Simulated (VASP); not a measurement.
KI:

```xyz
4
Lattice="5.0748 0.0000 0.0000 -2.5374 4.3949 0.0000 0.0000 0.0000 8.2871" Properties=species:S:1:pos:R:3 pbc="T T T"
K     0.0000    0.0000    0.0000
K     0.0000    2.9299    4.1435
I     2.5374    1.4650    2.0718
I     2.5374    1.4650    6.2153
```

```yaml
Program: VASP 6.6.1
Task: relaxation of cell and atoms
Functional: PBE
Potentials_or_basis: VASP PAW PBE potentials, release 64 (K_sv, I)
Cutoff: 600 eV
k_mesh: 6 × 6 × 3
Occupations: gaussian, width 0.02 eV
Spin: no spin polarisation
```

At the start: pressure 0.4 GPa; volume 46.21 Å³/atom.

Question: How do energy, volume and symmetry change on relaxing?

Answer: Over 6 steps the energy falls by 16.1 meV/atom and the volume is 46.89 Å³/atom (+1.5 %); space group P6_3/mmc (No. 194, to 0.1 Å) before and after.

The path:
| step | energy change (eV) | largest force (eV/Å) | pressure (GPa) | volume (Å³) |
| --- | --- | --- | --- | --- |
| 1 | 0.0000 | 0.0000 | 0.37 | 184.83 |
| 2 | -0.0313 | 0.0000 | 0.14 | 187.64 |
| 3 | -0.0562 | 0.0000 | -0.23 | 192.83 |
| 4 | -0.0566 | 0.0000 | -0.27 | 193.45 |
| 5 | -0.0619 | 0.0000 | -0.15 | 190.69 |
| 6 | -0.0643 | 0.0000 | -0.01 | 187.54 |

Final structure:
```
CELL_PARAMETERS angstrom
4.94288 0.00000 0.00000
-2.47144 4.28066 0.00000
0.00000 0.00000 8.86347
ATOMIC_POSITIONS crystal
K 0.00000 0.00000 0.00000
K 0.33333 0.66667 0.50000
I 0.66667 0.33333 0.25000
I 0.66667 0.33333 0.75000
```

Time and hardware: the PBE cell relaxation behind this (4 atoms in its input) took 4.6 min (wall time) on one MPI rank of Intel Xeon Platinum 8488C (Sapphire Rapids). The command was `mpirun -np 1 vasp_std > vasp.out`. The host was shared with other jobs, which can slow a run.
